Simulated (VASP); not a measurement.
# HfOs in VASP: a series of runs

Runs on HfOs. Level: LDA. Tasks: single point.

All numbers are computed with VASP 6.6.1; they aren't measurements. Logs are shortened: lines on timing, memory, paths and dates and some standing lists are left out, and cuts for length are marked.

### Step 1. The cell of the first run

It takes space group Pm-3m (No. 221, cubic). The conventional cell has a = 3.203 Å, b = 3.203 Å, c = 3.203 Å, α = 90.00°, β = 90.00°, γ = 90.00°. Within 3.7 Å of Hf (site symmetry m-3m) lie 8 Os at 2.77 Å and 6 Hf at 3.20 Å. Os (site symmetry m-3m) has 8 Hf at 2.77 Å and 6 Os at 3.20 Å within 3.7 Å.

### Step 2. Single point, LDA

Contents of INCAR:

```
PREC = Accurate
ENCUT = 600
EDIFF = 1E-6
ISMEAR = 1
SIGMA = 0.05
LREAL = F
LASPH = T
NELM = 120
ALGO = Normal
ISIF = 2
LWAVE = F
LCHARG = F
NBANDS = 26
GGA_COMPAT = F
```

Contents of KPOINTS:

```
Automatic mesh
0
Gamma
  6 4 4
```

Contents of POSCAR:

```
HfOs
1.0
    3.2025039210      0.0000000000      0.0000000000
    0.0000000000      4.5291828780      0.0000000000
    0.0000000000      0.0000000000      4.5291828780
Hf Os
2 2
Direct
    0.0000000000      0.0000000000      0.0000000000
    0.0000000000      0.5000000000      0.5000000000
    0.5000000000      0.0000000000      0.5000000000
    0.5000000000      0.5000000000      0.0000000000
```

Potentials or basis: VASP PAW LDA potentials, release 64 (Hf_pv, Os).

Command:

```
cat potpaw_LDA.64/Hf_pv/POTCAR potpaw_LDA.64/Os/POTCAR > POTCAR
mpirun -np 1 vasp_std > vasp.out
```

OUTCAR:

```text
PREC = Accurate
   ENCUT = 600
   EDIFF = 1E-6
   ISMEAR = 1
   LREAL = F
   LASPH = T
   NELM = 120
   ISIF = 2

 ion  position               nearest neighbor table
   1  0.000  0.000  0.000-   3 2.77   4 2.77   3 2.77   4 2.77   3 2.77   4 2.77   3 2.77   4 2.77
                             2 3.20   2 3.20   2 3.20   2 3.20
   2  0.000  0.500  0.500-   3 2.77   4 2.77   4 2.77   3 2.77   3 2.77   4 2.77   4 2.77   3 2.77
                             1 3.20   1 3.20   1 3.20   1 3.20
   3  0.500  0.000  0.500-   1 2.77   2 2.77   1 2.77   2 2.77   1 2.77   2 2.77   1 2.77   2 2.77
                             4 3.20   4 3.20   4 3.20   4 3.20
   4  0.500  0.500  0.000-   1 2.77   2 2.77   2 2.77   1 2.77   1 2.77   2 2.77   2 2.77   1 2.77
                             3 3.20   3 3.20   3 3.20   3 3.20

  LATTYP: Found a simple tetragonal cell.
 ALAT       =     4.5291828780
 C/A-ratio  =     0.7070820515

  Lattice vectors:

 A1 = (   0.0000000000,   4.5291828780,   0.0000000000)
 A2 = (   0.0000000000,   0.0000000000,   4.5291828780)
 A3 = (   3.2025039210,   0.0000000000,   0.0000000000)

Analysis of symmetry for initial positions (statically):
=====================================================================
 Subroutine PRICEL returns following result:

  LATTYP: Found a simple tetragonal cell.
 ALAT       =     3.2026159263
 C/A-ratio  =     0.9999650269

  Lattice vectors:

 A1 = (   0.0000000000,   2.2645914390,  -2.2645914390)
 A2 = (   0.0000000000,   2.2645914390,   2.2645914390)
 A3 = (   3.2025039210,   0.0000000000,   0.0000000000)

   2 primitive cells build up your supercell.

 Routine SETGRP: Setting up the symmetry group for a
 simple tetragonal supercell.

 Subroutine GETGRP returns: Found 16 space group operations
 (whereof 16 operations were pure point group operations)
 out of a pool of 16 trial point group operations.

The static configuration has the point symmetry D_4h.

Analysis of symmetry for dynamics (positions and initial velocities):
=====================================================================
 Subroutine PRICEL returns following result:

  LATTYP: Found a simple tetragonal cell.
 ALAT       =     3.2026159263
 C/A-ratio  =     0.9999650269

  Lattice vectors:

 A1 = (   0.0000000000,   2.2645914390,  -2.2645914390)
 A2 = (   0.0000000000,   2.2645914390,   2.2645914390)
 A3 = (   3.2025039210,   0.0000000000,   0.0000000000)

   2 primitive cells build up your supercell.

 Routine SETGRP: Setting up the symmetry group for a
 simple tetragonal supercell.

 Subroutine GETGRP returns: Found 16 space group operations
 (whereof 16 operations were pure point group operations)
 out of a pool of 16 trial point group operations.

The dynamic configuration has the point symmetry D_4h.

 Subroutine INISYM returns: Found 16 space group operations
 (whereof 16 operations are pure point group operations),
 and found     2 'primitive' translations

----------------------------------------------------------------------------------------

                                     Primitive cell

  volume of cell :      32.8473

  direct lattice vectors                    reciprocal lattice vectors
     0.000000000  2.264591439 -2.264591439     0.000000000  0.220790378 -0.220790378
     0.000000000  2.264591439  2.264591439     0.000000000  0.220790378  0.220790378
     3.202503921  0.000000000  0.000000000     0.312255668  0.000000000  0.000000000

  length of vectors
     3.202615926  3.202615926  3.202503921     0.312244747  0.312244747  0.312255668

  position of ions in fractional coordinates (direct lattice)
     0.000000000  0.000000000  0.000000000
     0.500000000  0.500000000  0.500000000

  ion indices of the primitive-cell ions
   primitive index   ion index
                 1           1
                 2           3

----------------------------------------------------------------------------------------

 KPOINTS: Automatic mesh

Automatic generation of k-mesh.
 Grid dimensions read from file:
 generate k-points for:    6    4    4

 Generating k-lattice:

  Cartesian coordinates                     Fractional coordinates (reciprocal lattice)
     0.052042611  0.000000000  0.000000000     0.166666667  0.000000000  0.000000000
     0.000000000  0.055197595  0.000000000     0.000000000  0.250000000  0.000000000
     0.000000000  0.000000000  0.055197595     0.000000000  0.000000000  0.250000000

  Length of vectors
     0.052042611  0.055197595  0.055197595

  Shift w.r.t. Gamma in fractional coordinates (k-lattice)
     0.000000000  0.000000000  0.000000000

 Subroutine IBZKPT returns following result:
 ===========================================

 Found     24 irreducible k-points:

 Following reciprocal coordinates:
            Coordinates               Weight
  0.000000  0.000000  0.000000      1.000000
  0.166667  0.000000  0.000000      2.000000
  0.333333  0.000000  0.000000      2.000000
  0.500000  0.000000  0.000000      1.000000
  0.000000  0.250000  0.000000      4.000000
  0.166667  0.250000  0.000000      8.000000
[... 16 lines left out ...]
  0.333333  0.500000  0.500000      2.000000
  0.500000  0.500000  0.500000      1.000000
   k-points           NKPTS =     24   k-points in BZ     NKDIM =     24   number of bands    NBANDS=     26
   number of dos      NEDOS =    301   number of ions     NIONS =      4
   total plane-waves  NPLWV =  36288
   dimension x,y,z NGX =    28 NGY =   36 NGZ =   36
   dimension x,y,z NGXF=    56 NGYF=   72 NGZF=   72
   ions per type =               2   2
   NGX,Y,Z   is equivalent  to a cutoff of  14.54, 13.21, 13.21 a.u.
   NGXF,Y,Z  is equivalent  to a cutoff of  29.07, 26.43, 26.43 a.u.
 SYSTEM =  unknown system
   PREC   = accura    normal or accurate (medium, high low for compatibility)
   ISTART =      0    job   : 0-new  1-cont  2-samecut
   ICHARG =      2    charge: 1-file 2-atom 10-const
   ISPIN  =      1    spin polarized calculation?
   LNONCOLLINEAR =      F non collinear calculations
   LSORBIT =      F    spin-orbit coupling
   LASPH  =      T    aspherical Exc in radial PAW
   ENCUT  =  600.0 eV  44.10 Ry    6.64 a.u.   6.40  9.05  9.05*2*pi/ulx,y,z
   NELM   =    120;   NELMIN=  2; NELMDL= -5     # of ELM steps
   EDIFF  = 0.1E-05   stopping-criterion for ELM
   LREAL  =      F    real-space projection
   EDIFFG = 0.1E-04   stopping-criterion for IOM
   NSW    =      0    number of steps for IOM
   IBRION =     -1    ionic relax: 0-MD 1-quasi-New 2-CG
   NFREE  =      0    steps in history (QN), initial steepest desc. (CG)
   ISIF   =      2    stress and relaxation
   ISYM   =      2    0-nonsym 1-usesym 2-fastsym
   POTIM  = 0.5000    time-step for ionic-motion
   TEBEG  =    0.0;   TEEND  =   0.0 temperature during run
   PSTRESS=    0.0 pullay stress
   NELECT =      36.0000    total number of electrons
   NUPDOWN=      -1.0000    fix difference up-down
   EMIN   =  10.00;   EMAX   =-10.00  energy-range for DOS
   EFERMI =   0.00;   METHOD = LEGACY
   ISMEAR =     1;   SIGMA  =   0.05  broadening in eV -4-tet -1-fermi 0-gaus
   EFERMI_NEDOS =   21; number of points for ismear=-14 and -15
   IALGO  =     38    algorithm
   IMIX   =      4    mixing-type and parameters
     AMIX     =   0.40;   BMIX     =  1.00
     AMIX_MAG =   1.60;   BMIX_MAG =  1.00
  volume/ion in A,a.u.               =      16.42       110.83
  Fermi-wavevector in a.u.,A,eV,Ry     =   1.339674  2.531617 24.418744  1.794727
  Thomas-Fermi vector in A             =   2.468047
   LORBIT       =      0    0 simple, 1 ext, 2 COOP (PROOUT), +10 PAW based schemes
   GGA     = CA    functional components
   LHFCALC =     F    Hartree Fock is set to
   AEXX    =    0.0000 exact exchange contribution
   IVDW    =     0    specifies the selected vdW correction
   LEPSILON=     F    determine dielectric tensor
   LRPA    =     F    only Hartree local field effects (RPA)
 non-spin polarized calculation
 Methfessel and Paxton  Order N= 1 SIGMA  =   0.05
  energy-cutoff  :      600.00
  volume of cell :       65.69
 maximum number of plane-waves:      2216
 NGX is ok and might be reduce to    28

 number of electron      35.9999999 magnetization

 Free energy of the ion-electron system (eV)
  ---------------------------------------------------
  ext. energy  EPLUGINS =         0.00000000
  ---------------------------------------------------
  free energy    TOTEN  =       -49.51131798 eV

  energy without entropy =      -49.51104839  energy(sigma->0) =      -49.51122811

 E-fermi :   7.5786     XC(G=0): -13.1104

 val. band max:        7.5345776962   @ k =   0.1667   0.0000   0.0000
 cond. band min:       7.6043784218   @ k =   0.0000   0.5000   0.2500
 fundamental gap:      0.0698007257
 Fermi energy:         7.5785763660

 k-point     1 :       0.0000    0.0000    0.0000
  band No.  band energies     occupation
      1     -23.1018      2.00000
      2     -23.1018      2.00000
      3     -22.7453      2.00000
      4     -22.7346      2.00000
      5     -22.7346      2.00000
      6     -22.6796      2.00000
[... 18 lines left out ...]
     25      13.6102      0.00000
     26      13.6153      0.00000

 k-point     2 :       0.1667    0.0000    0.0000
  band No.  band energies     occupation
      1     -23.1004      2.00000
      2     -23.1004      2.00000
      3     -22.8663      2.00000
      4     -22.7898      2.00000
      5     -22.7304      2.00000
      6     -22.7304      2.00000
[... 18 lines left out ...]
     25      11.4890      0.00000
     26      13.1171      0.00000

 k-point     3 :       0.3333    0.0000    0.0000
  band No.  band energies     occupation
      1     -23.1001      2.00000
      2     -23.0976      2.00000
      3     -23.0976      2.00000
      4     -23.0036      2.00000
      5     -22.7220      2.00000
      6     -22.7220      2.00000
[... 18 lines left out ...]
     25      12.0996      0.00000
     26      12.5177      0.00000

 k-point     4 :       0.5000    0.0000    0.0000
  band No.  band energies     occupation
      1     -23.2132      2.00000
      2     -23.1074      2.00000
      3     -23.0962      2.00000
      4     -23.0962      2.00000
      5     -22.7178      2.00000
      6     -22.7178      2.00000
[... 18 lines left out ...]
     25      11.5561      0.00000
     26      11.8300      0.00000

 k-point     5 :       0.0000    0.2500    0.0000
  band No.  band energies     occupation
      1     -23.0704      2.00000
      2     -23.0502      2.00000
      3     -22.8121      2.00000
      4     -22.7907      2.00000
      5     -22.7398      2.00000
      6     -22.6933      2.00000
[... 18 lines left out ...]
     25      11.1548      0.00000
     26      12.3363      0.00000

 k-point     6 :       0.1667    0.2500    0.0000
  band No.  band energies     occupation
      1     -23.0610      2.00000
      2     -23.0482      2.00000
      3     -22.8585      2.00000
      4     -22.8007      2.00000
      5     -22.7966      2.00000
      6     -22.7866      2.00000
[... 427 lines left out ...]
 k-point    21 :       0.0000    0.5000    0.5000
  band No.  band energies     occupation
      1     -23.2021      2.00000
      2     -23.2021      2.00000
      3     -22.7286      2.00000
      4     -22.7286      2.00000
      5     -22.7179      2.00000
      6     -22.7179      2.00000
[... 18 lines left out ...]
     25       8.7138      0.00000
     26       8.7138      0.00000

 k-point    22 :       0.1667    0.5000    0.5000
  band No.  band energies     occupation
      1     -23.1771      2.00000
      2     -23.1771      2.00000
      3     -22.8272      2.00000
      4     -22.8272      2.00000
      5     -22.7057      2.00000
      6     -22.7057      2.00000
[... 18 lines left out ...]
     25      10.3815      0.00000
     26      10.3815      0.00000

 k-point    23 :       0.3333    0.5000    0.5000
  band No.  band energies     occupation
      1     -23.1270      2.00000
      2     -23.1270      2.00000
      3     -23.0193      2.00000
      4     -23.0193      2.00000
      5     -22.6811      2.00000
      6     -22.6811      2.00000
[... 18 lines left out ...]
     25      12.7492      0.00000
     26      12.7492      0.00000

 k-point    24 :       0.5000    0.5000    0.5000
  band No.  band energies     occupation
      1     -23.1129      2.00000
      2     -23.1129      2.00000
      3     -23.1017      2.00000
      4     -23.1017      2.00000
      5     -22.6688      2.00000
      6     -22.6688      2.00000
[... 18 lines left out ...]
     25      13.5979      0.00000
     26      13.5981      0.00000

------------------------ aborting loop because EDIFF is reached ----------------------------------------

  FORCE on cell =-STRESS in cart. coord.  units (eV):
  Direction    XX          YY          ZZ          XY          YZ          ZX
  --------------------------------------------------------------------------------------
  -------------------------------------------------------------------------------------
  Total       -0.0753203     -0.0807551     -0.0807551      0.0000000      0.0000000      0.0000000
  in kB       -1.8369327     -1.9694775     -1.9694775      0.0000000      0.0000000      0.0000000
  external PRESSURE =      -1.9252959 kB  Pullay stress =       0.0000000 kB

 VOLUME and BASIS-vectors are now :
 -----------------------------------------------------------------------------
  energy-cutoff  :      600.00
  volume of cell :       65.69
      direct lattice vectors                 reciprocal lattice vectors
     3.202503921  0.000000000  0.000000000     0.312255668  0.000000000  0.000000000
     0.000000000  4.529182878  0.000000000     0.000000000  0.220790378  0.000000000
     0.000000000  0.000000000  4.529182878     0.000000000  0.000000000  0.220790378

 POSITION                                       TOTAL-FORCE (eV/Angst)
 -----------------------------------------------------------------------------------
      0.00000      0.00000      0.00000        -0.000000     -0.000000     -0.000000
      0.00000      2.26459      2.26459        -0.000000      0.000000     -0.000000
      1.60125      0.00000      2.26459         0.000000     -0.000000      0.000000
      1.60125      2.26459      0.00000         0.000000     -0.000000     -0.000000
 -----------------------------------------------------------------------------------
    total drift:                               -0.000000      0.000000      0.000000

  FREE ENERGIE OF THE ION-ELECTRON SYSTEM (eV)
  ---------------------------------------------------
  free  energy   TOTEN  =       -49.5113179798 eV

  energy  without entropy=      -49.5110483851  energy(sigma->0) =      -49.51122811
```

It took 36 s on 1 thread of Intel Xeon (Emerald Rapids), shared host; peak memory 0.19 GiB.

Results:

```yaml
Free_energy: -49.5113 eV
Pressure: -0.2 GPa
Band_gap_on_the_k_mesh: zero (bands 18 and 19 overlap by 1.41 eV)
```

Levels at points of the mesh, in eV from the Fermi level:
| k point | band 15 | band 16 | band 17 | band 18 | band 19 | band 20 | band 21 | band 22 |
| --- | --- | --- | --- | --- | --- | --- | --- | --- |
| (0.00, 0.00, 0.00) | -1.89 | -1.89 | 0.28 | 0.47 | 0.89 | 0.89 | 2.29 | 2.30 |
| (0.50, 0.00, 0.00) | -2.33 | -2.05 | -2.05 | -1.29 | -0.93 | 0.37 | 0.38 | 0.89 |
| (0.00, 0.50, 0.00) | -2.46 | -2.46 | -1.70 | -1.70 | 0.83 | 0.83 | 1.61 | 1.61 |
| (0.50, 0.50, 0.00) | -2.82 | -2.82 | -1.65 | -1.65 | 0.59 | 0.59 | 1.51 | 1.51 |
| (0.00, 0.50, 0.50) | -2.05 | -2.05 | -1.30 | -1.30 | -0.93 | -0.93 | 0.89 | 0.89 |
| (0.50, 0.50, 0.50) | 0.27 | 0.27 | 0.47 | 0.47 | 0.89 | 0.89 | 0.89 | 0.89 |

Caveat: spin-orbit coupling is left out, which moves the levels of the heavy elements.

### Step 3. Single point, LDA

Contents of INCAR:

```
SYSTEM = HfOs
PREC     = Accurate       ! precision mode
ENCUT    = 600            ! plane-wave cutoff, eV
EDIFF    = 1E-6           ! SCF threshold, eV
ISMEAR   = 1              ! smearing method
SIGMA    = 0.05           ! smearing width, eV
LREAL    = .FALSE.        ! projectors in reciprocal space
LASPH    = .TRUE.         ! aspherical terms in the spheres
NELM     = 120            ! most SCF steps
ALGO     = Normal         ! electronic algorithm
ISIF     = 2              ! what is computed and relaxed
LWAVE    = .FALSE.        ! write WAVECAR
LCHARG   = .FALSE.        ! write CHGCAR
GGA      = CA             ! functional
NBANDS   = 26             ! bands
GGA_COMPAT= .FALSE.
```

Contents of KPOINTS:

```
regular mesh
0
G
  4 4 4
  0 0 0
```

Contents of POSCAR:

```
HfOs
1.0
    3.1897189410      0.0000000000      0.0000000000
    0.0000000000      4.5364567498      0.0000000000
    0.0000000000      0.0000000000      4.5364567498
Hf Os
2 2
Direct
    0.0000000000      0.0000000000      0.0000000000
    0.0000000000      0.5000000000      0.5000000000
    0.5000000000      0.0000000000      0.5000000000
    0.5000000000      0.5000000000      0.0000000000
```

Potentials or basis: VASP PAW LDA potentials, release 64 (Hf_pv, Os).

Command:

```
cat potpaw_LDA.64/Hf_pv/POTCAR potpaw_LDA.64/Os/POTCAR > POTCAR
mpirun -np 1 vasp_std > vasp.out
```

It took 19 s on 1 thread of Intel Xeon 8481C, shared host; peak memory 0.18 GiB.

Results (log left out):

```yaml
Free_energy: -49.4131 eV
Pressure: -0.1 GPa
Band_gap_on_the_k_mesh: zero (bands 18 and 19 overlap by 1.46 eV)
```

Stress tensor (GPa, compression positive):
```
-0.22  0.00  0.00
 0.00 -0.10  0.00
 0.00  0.00 -0.10
```

Levels at points of the mesh, in eV from the Fermi level:
```csv
k point,band 14,band 15,band 16,band 17,band 18,band 19,band 20,band 21,band 22,band 23
"(0.00, 0.00, 0.00)",-1.95,-1.90,-1.90,0.22,0.38,0.85,0.85,2.24,2.35,3.05
"(0.50, 0.00, 0.00)",-2.35,-2.31,-2.10,-2.10,-1.27,-0.98,0.33,0.34,0.91,1.10
"(0.00, 0.50, 0.00)",-2.89,-2.49,-2.49,-1.70,-1.70,0.81,0.81,1.55,1.55,2.38
"(0.50, 0.50, 0.00)",-3.39,-2.84,-2.84,-1.64,-1.64,0.61,0.61,1.47,1.47,2.53
"(0.00, 0.50, 0.50)",-2.08,-2.05,-2.05,-1.30,-1.30,-0.96,-0.96,0.83,0.83,1.12
"(0.50, 0.50, 0.50)",-3.79,0.23,0.23,0.48,0.48,0.88,0.88,0.90,0.90,3.16
```

Caveat: the k points lie up to 0.49 Å⁻¹ apart, too coarse for converged energies and pressures of a metal; spin-orbit coupling is left out, which moves the levels of the heavy elements.

The gap in the log of VASP goes by the Fermi energy; the results here count the filled bands.